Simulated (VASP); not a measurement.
# H3C2N in VASP: a series of runs, part 2 of 3

VASP 6.6.1.

### 3 Single point, PBE+D3(BJ)

INCAR reads:

```
ALGO     = Normal         # electronic algorithm
EDIFF    = 1E-6           # SCF threshold, eV
ENCUT    = 520            # plane-wave cutoff, eV
GGA      = PE             # functional
ISIF     = 2              # what is computed and relaxed
ISMEAR   = -1             # smearing method
IVDW     = 12             # dispersion correction
LASPH    = True           # aspherical terms in the spheres
LCHARG   = False          # write CHGCAR
LREAL    = Auto         
LWAVE    = False          # write WAVECAR
NBANDS   = 72             # bands
NELM     = 60             # most SCF steps
PREC     = Accurate       # precision mode
SIGMA    = 0.05           # smearing width, eV
```

KPOINTS reads:

```
k-points
0
Gamma
  1 1 1
```

POSCAR reads:

```
H3C2N
1.0
    8.0517480000      0.0000000000      0.0000000000
    0.0000000000      8.0517480000      0.0000000000
    0.0000000000      0.0000000000      8.0517480000
C N H
12 6 18
Direct
    0.6928185035      0.3737946096      0.2857267763
    0.5694167279      0.4127302543      0.1538672100
    0.1167075770      0.6706618240      0.8789892580
    0.0610550653      0.6628250164      1.0432517262
    0.3628404664      0.1027106164     -0.0078119683
    0.4806906525      0.0571801303      0.1145713949
    0.8424257689      0.2737542208      0.8124322818
    0.9674793598      0.3038719046      0.6814793508
    0.8745678578      0.8604715398      0.5719503392
    0.7970939975      0.8456300421      0.7323006135
    0.3275562027      0.6184619787      0.4498153693
    0.4017015932      0.7376286491      0.5461671180
    0.4735120871      0.4824294054      0.0713137073
    0.0604961805      0.6769089147      1.1947592001
    0.5687709054      0.0065079036      0.2225603683
    1.0550007278      0.3137703763      0.5654300159
    0.7613377865      0.8293106044      0.8682089901
    0.4314963658      0.8416805891      0.6388923250
    0.7681189227      0.2668613076      0.2624771664
    0.7670135727      0.4753501972      0.3217313806
    0.6186110147      0.3227746323      0.3977769796
    0.2476729277      0.7033006994      0.8681096328
    0.0888254327      0.5486262114      0.8130781043
    0.0497531716      0.7756328191      0.8225791468
    0.4120347532      0.1066849087     -0.1395473380
    0.2862359825     -0.0152389270     -0.0061353137
    0.2774304412      0.2054336524      0.0170521979
    0.9015061077      0.2751576428      0.9382186328
    0.7152359960      0.3253455026      0.8104699750
    0.8195363293      0.1380072998      0.8273607172
    1.0154937785      0.8789768383      0.5767194900
    0.8297825516      0.7674358413      0.4866024123
    0.8218463866      0.9773902512      0.4992332100
    0.2202627305      0.6559072639      0.3714721325
    0.4203559277      0.5764959360      0.3508927502
    0.2810197239      0.5175770528      0.5345795720
```

Potentials or basis: VASP PAW PBE potentials, release 64 (C, N, H).

The run is started by

```
$ cat potpaw_PBE.64/C/POTCAR potpaw_PBE.64/N/POTCAR potpaw_PBE.64/H/POTCAR > POTCAR
$ mpirun -np 1 vasp_gam > vasp.out
```

OUTCAR:

```text
EDIFF = 1E-6
   ENCUT = 520
   GGA = PE
   ISIF = 2
   ISMEAR = -1
   IVDW = 12
   LASPH = True
   LREAL = Auto
   NELM = 60
   PREC = Accurate
 IVDW          = 12

 ion  position               nearest neighbor table
   1  0.693  0.374  0.286-  20 1.05  19 1.07  21 1.16   2 1.49
   2  0.569  0.413  0.154-  13 1.16   1 1.49
   3  0.117  0.671  0.879-  22 1.09  24 1.10  23 1.14   4 1.40
   4  0.061  0.663  0.043-  14 1.23   3 1.40
   5  0.363  0.103  0.992-  27 1.09  26 1.13  25 1.13   6 1.42
   6  0.481  0.057  0.115-  15 1.19   5 1.42
[... 339 lines left out ...]
  Total      -4.44467     2.46771    -3.88535     1.58818     7.19249     1.86242
  in kB     -13.64204     7.57415   -11.92532     4.87461    22.07594     5.71632
  external pressure =       -6.00 kB  Pullay stress =        0.00 kB

 VOLUME and BASIS-vectors are now :
 -----------------------------------------------------------------------------
  energy-cutoff  :      520.00
  volume of cell :      522.00
      direct lattice vectors                 reciprocal lattice vectors
     8.051748000  0.000000000  0.000000000     0.124196634  0.000000000  0.000000000
     0.000000000  8.051748000  0.000000000     0.000000000  0.124196634  0.000000000
     0.000000000  0.000000000  8.051748000     0.000000000  0.000000000  0.124196634

 POSITION                                       TOTAL-FORCE (eV/Angst)
 -----------------------------------------------------------------------------------
      5.57840      3.00970      2.30060        -2.721550     -1.802477      0.727265
      4.58480      3.32320      1.23890         1.452355      0.576022      1.385020
      0.93970      5.40000      7.07740        -0.489257     -0.651599     -2.171642
      0.49160      5.33690      0.34825         0.893498      0.837993      7.461462
      2.92150      0.82700      7.98885        -1.223395     -1.685552     -1.804238
      3.87040      0.46040      0.92250         2.450841     -0.733994      2.957314
[... 28 lines left out ...]
      3.38460      4.64180      2.82530        -0.895914     -0.182557      1.028402
      2.26270      4.16740      4.30430         0.449072      0.133946     -0.808947
 -----------------------------------------------------------------------------------
    total drift:                               -0.017651      0.027040     -0.025517

  FREE ENERGIE OF THE ION-ELECTRON SYSTEM (eV)
  ---------------------------------------------------
  free  energy   TOTEN  =      -220.2682723462 eV

  energy  without entropy=     -220.2682723461  energy(sigma->0) =     -220.26827235
```

OSZICAR:

```text
N       E                     dE             d eps       ncg     rms          rms(c)
DAV:   1     0.706518883322E+03    0.70652E+03   -0.47090E+04   144   0.117E+03
DAV:   2    -0.146055720021E+03   -0.85257E+03   -0.81509E+03   208   0.266E+02
DAV:   3    -0.238315503530E+03   -0.92260E+02   -0.91642E+02   184   0.953E+01
DAV:   4    -0.240603792579E+03   -0.22883E+01   -0.22814E+01   176   0.179E+01
DAV:   5    -0.240672615332E+03   -0.68823E-01   -0.68735E-01   184   0.281E+00    0.263E+01
DAV:   6    -0.222301821778E+03    0.18371E+02   -0.35034E+01   168   0.181E+01    0.141E+01
DAV:   7    -0.219238333463E+03    0.30635E+01   -0.64221E+00   176   0.889E+00    0.731E+00
DAV:   8    -0.218700828749E+03    0.53750E+00   -0.15031E+00   184   0.462E+00    0.292E+00
DAV:   9    -0.218662998249E+03    0.37830E-01   -0.22191E-01   176   0.173E+00    0.772E-01
DAV:  10    -0.218662519025E+03    0.47922E-03   -0.27988E-02   160   0.737E-01    0.338E-01
DAV:  11    -0.218663522062E+03   -0.10030E-02   -0.10589E-02   160   0.461E-01    0.174E-01
DAV:  12    -0.218663265701E+03    0.25636E-03   -0.22210E-03   184   0.246E-01    0.978E-02
DAV:  13    -0.218662636265E+03    0.62944E-03   -0.18437E-03   184   0.215E-01    0.484E-02
DAV:  14    -0.218662531441E+03    0.10482E-03   -0.59381E-04   184   0.981E-02    0.363E-02
DAV:  15    -0.218662484547E+03    0.46894E-04   -0.15459E-04   160   0.465E-02    0.190E-02
DAV:  16    -0.218662469761E+03    0.14787E-04   -0.28188E-05   176   0.252E-02    0.808E-03
DAV:  17    -0.218662469125E+03    0.63601E-06   -0.15931E-05   176   0.151E-02    0.417E-03
DAV:  18    -0.218662468752E+03    0.37284E-06   -0.17945E-06   144   0.606E-03
   1 F= -.22026827E+03 E0= -.22026827E+03  d E =-.547754E-10
```

stdout:

```text
POSCAR found type information on POSCAR C N H
 POSCAR found :  3 types and      36 ions
 scaLAPACK will be used
 LDA part: xc-table for (Slater+PW92), standard interpolation
 POSCAR, INCAR and KPOINTS ok, starting setup
 FFT: planning ... GRIDC
 FFT: planning ... GRID_SOFT
 FFT: planning ... GRID
 WAVECAR not read
 entering main loop
```

Wall time 1.7 min (1 thread of Intel Xeon Platinum 8259CL at 2.50GHz (Skylake/Cascade Lake), shared host); peak memory 0.47 GiB.

Results:

| Item | Value |
| --- | --- |
| Free energy | -220.2683 eV |
| Pressure | -0.6 GPa |
| Largest force | 7.561 eV/Å |
| Band gap on the k mesh | 5.48 eV |
| Dispersion energy per atom | -0.045 eV |

Forces in eV/Å, atoms in the order of the input:
```
C   -2.722 -1.802  0.727
C    1.452  0.576  1.385
C   -0.489 -0.652 -2.172
C    0.893  0.838  7.461
C   -1.223 -1.686 -1.804
C    2.451 -0.734  2.957
C    0.847 -1.659  1.158
C   -1.213 -0.300 -0.145
C   -0.207  2.774 -1.608
C    1.405  0.334 -3.009
C   -0.075 -2.859 -2.199
C   -0.675  0.805  0.206
N   -0.350 -0.309 -0.641
N   -0.915 -0.706 -5.426
N   -1.586  1.087 -2.117
N   -0.230  0.104  0.736
N   -1.216 -0.283  3.259
N    1.011  1.892  1.574
H    0.626 -0.580 -0.710
H    0.699  1.350  0.162
H    0.575  0.871 -1.026
H    0.421 -0.335  0.274
H    0.308  1.213  0.201
H    0.026 -0.447 -0.273
H   -0.121  0.120  1.034
H   -0.011  0.737 -0.356
H    0.405  0.203  0.279
H   -0.215  1.176 -0.364
H    0.719  0.620 -0.289
H   -0.022  0.030 -0.988
H   -1.386 -0.516 -0.029
H    0.353 -0.863 -0.227
H    0.734 -1.335  1.291
H    0.177  0.386  0.460
H   -0.896 -0.183  1.028
H    0.449  0.134 -0.809
```

Caveat: the k points lie up to 0.78 Å⁻¹ apart.

### 4 Single point, PBE+D3(BJ)

INCAR reads:

```
SYSTEM = H3C2N
  PREC = Accurate
  ENCUT = 520
  EDIFF = 1E-7
  ISMEAR = -1
  SIGMA = 0.05
  LREAL = Auto
  LASPH = .TRUE.
  NELM = 80
  ALGO = Normal
  ISIF = 2
  LWAVE = .FALSE.
  LCHARG = .FALSE.
  GGA = PE
  IVDW = 12
  NBANDS = 72
```

KPOINTS reads:

```
Automatic mesh
0
G
  1 1 1
  0 0 0
```

POSCAR reads:

```
H3C2N
1.0
    8.0517480000      0.0000000000      0.0000000000
    0.0000000000      8.0517480000      0.0000000000
    0.0000000000      0.0000000000      8.0517480000
C N H
12 6 18
Direct
    0.7113983200      0.3741671995      0.2988171016
    0.5592450236      0.4364766508      0.2143137118
    0.1698264774      0.6299625870      0.8802312243
    0.0862297230      0.6805727154      1.0365823670
    0.3115596762      0.0755984912      0.0503368958
    0.4818084222      0.0401651915      0.0981525999
    0.8466608741      0.2887447546      0.8428977161
    0.9492348742      0.3042444945      0.6932531917
    0.8626201416      0.8491944855      0.5766449720
    0.8177727371      0.8228027007      0.7480735860
    0.3218058985      0.5915237288      0.4986619055
    0.3752725495      0.7431802386      0.5509238491
    0.4588817236      0.5079890727      0.1402304195
    0.0539510178      0.7428573274      1.1631014781
    0.6216910912      0.0172384928      0.1459931434
    1.0255909648      0.3000218089      0.5688330037
    0.7613005275      0.7955539592      0.8781819799
    0.4234484239      0.8754496539      0.5769678832
    0.7483343989      0.2425808657      0.2550005291
    0.7986961341      0.4770889501      0.2769833333
    0.6840502211      0.3585805219      0.4407614347
    0.3020834731      0.6292919252      0.8913716624
    0.1361070913      0.4957432846      0.8507469434
    0.1244698667      0.6916758945      0.7695223447
    0.2619058619     -0.0200950154     -0.0395069493
    0.2420964988      0.1161983708      0.1563387230
    0.2989785572      0.1776881244     -0.0393082347
    0.9381937934      0.2166734478      0.9394481795
    0.7547181059      0.3865371842      0.8845532672
    0.7728756538      0.1762226041      0.8259200362
    0.8636509737      0.7077469389      0.5252524048
    0.7656101507      0.9423668004      0.5205950310
    0.9861833729      0.8906264826      0.5531593885
    0.2189710855      0.5298104213      0.5676779750
    0.3332071496      0.5806316840      0.3608036416
    0.4140839977      0.5052940057      0.5358215384
```

The run is started by

```
$ cat potpaw_PBE.64/C/POTCAR potpaw_PBE.64/N/POTCAR potpaw_PBE.64/H/POTCAR > POTCAR
$ mpirun -np 1 vasp_gam > vasp.out
```

Wall time 1.8 min (1 thread of Intel Xeon Platinum 8259CL at 2.50GHz (Skylake/Cascade Lake), shared host); peak memory 0.47 GiB.

It converged, with:

- Free energy: -219.9916 eV
- Pressure: -1.3 GPa
- Largest force: 4.000 eV/Å
- Band gap on the k mesh: 5.67 eV
- Dispersion energy per atom: -0.044 eV

Forces on the atoms (eV/Å):
```
C   -1.318 -0.914  1.068
C    1.889 -0.814  0.627
C   -1.948 -2.055  0.411
C    1.359  0.379 -0.942
C    0.333 -0.335 -2.123
C    3.489 -0.278  1.119
C    1.377 -2.137  1.245
C   -0.482  0.213 -0.462
C   -1.743 -1.755 -1.123
C   -0.088  0.366 -0.158
C   -0.873 -3.051 -0.909
C    0.095  1.857  0.268
N   -0.872  0.124 -0.578
N   -0.388 -0.321  0.224
N   -3.750  0.650 -1.231
N   -0.343  0.180  0.920
N    0.010 -0.235  0.381
N    0.563  1.592  0.631
H   -0.291  1.633  0.184
H    0.477 -0.469  0.189
H    0.396  0.379 -1.791
H    0.870  0.392  0.287
H    0.252  0.868  0.474
H   -0.066  0.723  0.036
H   -0.013 -0.081  1.485
H   -0.847 -0.483  0.651
H    0.780  0.650  0.168
H   -1.527  2.134 -0.870
H    1.452 -0.321 -0.193
H   -0.606 -0.186 -0.492
H   -0.452  2.606  0.122
H    1.244 -1.693  0.283
H    0.927  0.592  0.069
H   -0.349  0.753 -0.951
H   -1.043  0.122  0.550
H    1.488 -1.087  0.431
```

Stress tensor (GPa, compression positive):
```
-1.39  1.84  0.05
 1.84 -0.76  0.58
 0.05  0.58 -1.68
```

Levels at points of the mesh, in eV from the valence-band top:
```tsv
k point	band 44	band 45	band 46	band 47	band 48	band 49	band 50	band 51	band 52	band 53
(0.00, 0.00, 0.00)	-0.30	-0.16	-0.13	-0.07	0.00	5.67	6.24	6.25	6.52	6.61
```

Caveat: the k points lie up to 0.78 Å⁻¹ apart.

### 5 Single point, PBE+D3(BJ)

INCAR reads:

```
SYSTEM = H3C2N
PREC = Accurate ; ENCUT = 520
EDIFF = 1E-6 ; ISMEAR = -1
SIGMA = 0.05 ; LREAL = Auto
LASPH = .TRUE. ; NELM = 100
ALGO = Normal ; ISIF = 2
LWAVE = .FALSE. ; LCHARG = .FALSE.
GGA = PE ; IVDW = 12
NBANDS = 72
```

KPOINTS is that of step 4.

POSCAR reads:

```
H3C2N
1.0
    8.0517480000      0.0000000000      0.0000000000
    0.0000000000      8.0517480000      0.0000000000
    0.0000000000      0.0000000000      8.0517480000
C N H
12 6 18
Direct
    0.6956253474      0.3857547454      0.2666625930
    0.5760860871      0.4563853712      0.1482659418
    0.1746949855      0.6384948958      0.8656629591
    0.1166454787      0.6860622066      1.0298384897
    0.3322880945      0.0772751457      0.0943646026
    0.5068464636      0.0203434087      0.1156022270
    0.7916541849      0.2572733275      0.8444998527
    0.9355359855      0.2964449459      0.7426586128
    0.8113517711      0.8456424617      0.6438850297
    0.7757570157      0.7851587009      0.8015774960
    0.3122179184      0.6157048134      0.4820071368
    0.4094887222      0.7742666561      0.4942777643
    0.4687926150      0.4927998243      0.0558263870
    0.0673021560      0.7506320367      1.1506693950
    0.6429162959      0.0133387185      0.1477443159
    1.0238149530      0.3237557857      0.6295775774
    0.7713604549      0.7338158124      0.9335364197
    0.4534294913      0.9083120833      0.5100879958
    0.8238707918      0.4474183742      0.2623405502
    0.6339989776      0.4036887394      0.3896669394
    0.7326856230      0.2470395248      0.2389046453
    0.1982426673      0.5105847823      0.8629927315
    0.0637128733      0.6660417092      0.7880152235
    0.2711088325      0.7246997795      0.8204802237
    0.2363958733     -0.0083956925      0.0325022591
    0.2693576600      0.0970472499      0.2139411219
    0.3325116484      0.1987394538      0.0273853578
    0.8086939631      0.1089949661      0.8760209584
    0.7465335477      0.3587419775      0.9310649067
    0.6833174610      0.2309063821      0.7638713979
    0.8801070277      0.7252710840      0.5914740501
    0.7006304718      0.8959296789      0.5633310928
    0.8935575232      0.9496198838      0.6328687882
    0.1748067625      0.6514237654      0.5045115669
    0.3271711931      0.5510232064      0.3526190835
    0.3755706214      0.5489739619      0.5786196985
```

The run is started by

```
$ cat potpaw_PBE.64/C/POTCAR potpaw_PBE.64/N/POTCAR potpaw_PBE.64/H/POTCAR > POTCAR
$ mpirun -np 1 vasp_gam > vasp.out
```

Run time: 1.7 min. Hardware: 1 thread of Intel Xeon Platinum 8259CL at 2.50GHz (Skylake/Cascade Lake), shared host; peak memory 0.47 GiB.

It converged, with:

- Free energy: -219.7091 eV
- Pressure: -0.7 GPa
- Largest force: 6.380 eV/Å
- Band gap on the k mesh: 5.49 eV
- Dispersion energy per atom: -0.045 eV

Forces in eV/Å, atoms in the order of the input:
```
C    1.313 -0.386 -0.214
C   -0.276 -0.609 -0.584
C   -1.671  2.041  0.065
C    0.192  1.045  0.657
C   -0.858 -0.518 -0.756
C   -6.215  1.112 -0.922
C   -0.222 -2.630 -0.013
C   -0.675  0.465 -1.388
C   -0.297 -1.171 -3.695
C   -0.095  1.387 -0.805
C    0.114  1.360 -1.649
C   -2.622 -2.952 -1.154
N    0.947 -0.171  0.845
N    0.408 -0.717 -0.278
N    4.816 -0.613  0.954
N    0.010 -0.132  0.986
N   -0.618 -1.526  2.847
N    1.215  2.605  0.412
H   -1.411  0.028  0.135
H    0.689 -0.391 -0.265
H   -1.190  1.670  0.371
H    0.789 -1.458 -0.385
H    0.359 -0.373 -0.027
H    0.228 -0.529  0.343
H    1.521  0.514  0.275
H    0.511  0.072  0.275
H    0.111 -0.549  0.230
H   -0.139  2.965  0.882
H    0.851 -1.300 -0.182
H    0.177  0.641 -0.440
H   -1.082  2.011 -0.284
H    1.136 -1.398  1.031
H    1.023  0.529  0.523
H    1.671 -0.775 -0.148
H   -0.204  0.994  1.763
H   -0.504 -1.243  0.598
```

Stress tensor (GPa, compression positive):
```
-1.28  1.53  0.17
 1.53 -1.92 -0.88
 0.17 -0.88  1.03
```

Levels at points of the mesh, in eV from the valence-band top:
```csv
k point,band 46,band 47,band 48,band 49,band 50,band 51
"(0.00, 0.00, 0.00)",-0.25,-0.12,0.00,5.49,6.07,6.32
```

Caveat: the k points lie up to 0.78 Å⁻¹ apart; the atoms stand as in a frame of molecular dynamics.

(Part 2 of 3 ends here.)
